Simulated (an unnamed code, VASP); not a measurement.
**Sn2Sb3 in VASP and in the unnamed code**

```xyz
10
Lattice="3.6890 2.1298 7.4207 -3.6890 2.1298 7.4207 0.0000 -4.2597 7.4207" Properties=species:S:1:pos:R:3 pbc="T T T"
Sn    0.0000    0.0000    8.0683
Sn    0.0000    0.0000    3.0627
Sn    0.0000    0.0000   14.1937
Sn    0.0000    0.0000   19.1993
Sb   -1.8436    2.1298   12.9862
Sb   -0.9227   -2.6615   12.9862
Sb    2.7663    0.5317   12.9862
Sb    1.8436   -2.1298    9.2758
Sb    0.9227    2.6615    9.2758
Sb   -2.7663   -0.5317    9.2758
```

Alike in both runs: functional PBE; k mesh 6 × 6 × 6; occupations gaussian, width 0.1 eV; no spin polarisation.

The unnamed code relaxed the structure, and its values are those at the end. VASP's run is a single point on that final structure, the one shown.

|  | VASP | unnamed code |
| --- | --- | --- |
| version | VASP 6.6.1 | unnamed code |
| potentials or method | VASP PAW PBE potentials, release 64 (Sn_d, Sb) | scalar-relativistic, plane waves, PAW |
| plane-wave cutoff (eV) | 520 | 420 |
| valence electrons in the cell | 86 | 146 |

```tsv
	VASP	unnamed code	unnamed code less VASP
gap on the k mesh at the Fermi level (eV)	none	none	-
pressure (GPa)	0.0	0.0	+0.03
rms of the force components (eV/Å)	0.003	0.003	+0.0005
```

A gap of «none» marks a metal or a gap that the smearing closes. With one functional, cell and mesh, what is left measures potentials, basis and numerics. VASP's potentials hold 86 valence electrons a cell and the unnamed code's 146, so a difference there can come from the potentials and not from the codes.

Neither program's run includes spin-orbit coupling.

How long it took:

- unnamed code: 236 s of wall time on 1 thread of an Intel Xeon 6975P-C (Granite Rapids), started by `dft run input.yaml --threads 1 --pin off --max-ram 2560MiB --backend cpu --events-out ev --progress --plain --runs-dir out`.

Each run was timed once on a shared host, so it is rough. The unnamed code's time covers its whole relaxation, of 7 steps. The unnamed code was a development build. These times show the scale of the cost.
